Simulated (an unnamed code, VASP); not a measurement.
## Two plane-wave programs on Ca

Contents of POSCAR:

```
Ca
1.0
   -2.2553007007      2.2553007007      2.2553007007
    2.2553007007     -2.2553007007      2.2553007007
    2.2553007007      2.2553007007     -2.2553007007
Ca
1
Direct
    0.0000000000      0.0000000000      0.0000000000
```

INCAR.step1

```
SYSTEM = Ca
PREC = Accurate
ENCUT = 520
ISMEAR = 0
SIGMA = 0.1
LREAL = .FALSE.
LASPH = .TRUE.
NELM = 100
NBANDS = 11
GGA = PE
ALGO = Normal
EDIFF = 1E-4
LWAVE = .TRUE.
LCHARG = .FALSE.
```

Contents of INCAR.step2:

```
SYSTEM = Ca
PREC = Accurate
ENCUT = 520
EDIFF = 1E-6
ISMEAR = 0
SIGMA = 0.1
LREAL = .FALSE.
LASPH = .TRUE.
NELM = 100
ALGO = Normal
ISIF = 2
LWAVE = .FALSE.
LCHARG = .FALSE.
METAGGA = R2SCAN
LMIXTAU = .TRUE.
NBANDS = 11
ISTART = 1
```

File KPOINTS:

```
Automatic mesh
0
G
  14 14 14
  0 0 0
```

Input for the unnamed code:

```yaml
crystal:
  lattice:
    - [-2.2553007007, 2.2553007007, 2.2553007007]
    - [2.2553007007, -2.2553007007, 2.2553007007]
    - [2.2553007007, 2.2553007007, -2.2553007007]
  atoms:
    - { symbol: Ca, position: [0.0, 0.0, 0.0] }
basis:
  ecutwfc: 500
kpoints:
  mp_grid: { grid: [14, 14, 14] }
hamiltonian:
  xc: r2scan
scf:
  occupations: { method: gaussian, width: 0.1 }
output:
  forces: true
  stress: true
  eigenvalues: true
```

Alike in both runs: task single point; functional r2SCAN; k mesh 14 × 14 × 14; occupations gaussian, width 0.1 eV; no spin polarisation.

```csv
,VASP,unnamed code
version,VASP 6.6.1,unnamed code
potentials or method,"VASP PAW PBE potentials, release 64 (Ca_sv)","scalar-relativistic, plane waves, PAW"
plane-wave cutoff (eV),520,500
valence electrons in the cell,10,10
```

|  | VASP | unnamed code | unnamed code less VASP |
| --- | --- | --- | --- |
| gap on the k mesh at the Fermi level (eV) | none | none | - |
| pressure (GPa) | -0.9 | -0.9 | -0.03 |

VASP's potentials were made for PBE, not for r2SCAN. A gap of «none» marks a metal or a gap that the smearing closes.

Cost of the runs:

|  | unnamed code | VASP |
| --- | --- | --- |
| wall time | 5.9 s | not given |
| run on | 1 thread | 1 core |
| processor | not recorded | virtual AMD Turin |
| launch command | `dft run input.yaml --threads 1 --pin off --max-ram 2560MiB --backend cpu --events-out ev --progress --plain --runs-dir out` | `mpirun -np 1 vasp_std > vasp.out` |

Each run was timed once on a shared host, so it is rough. A run may also have computed things that aren't shown. The unnamed code was a development build. These times show the scale of the cost.
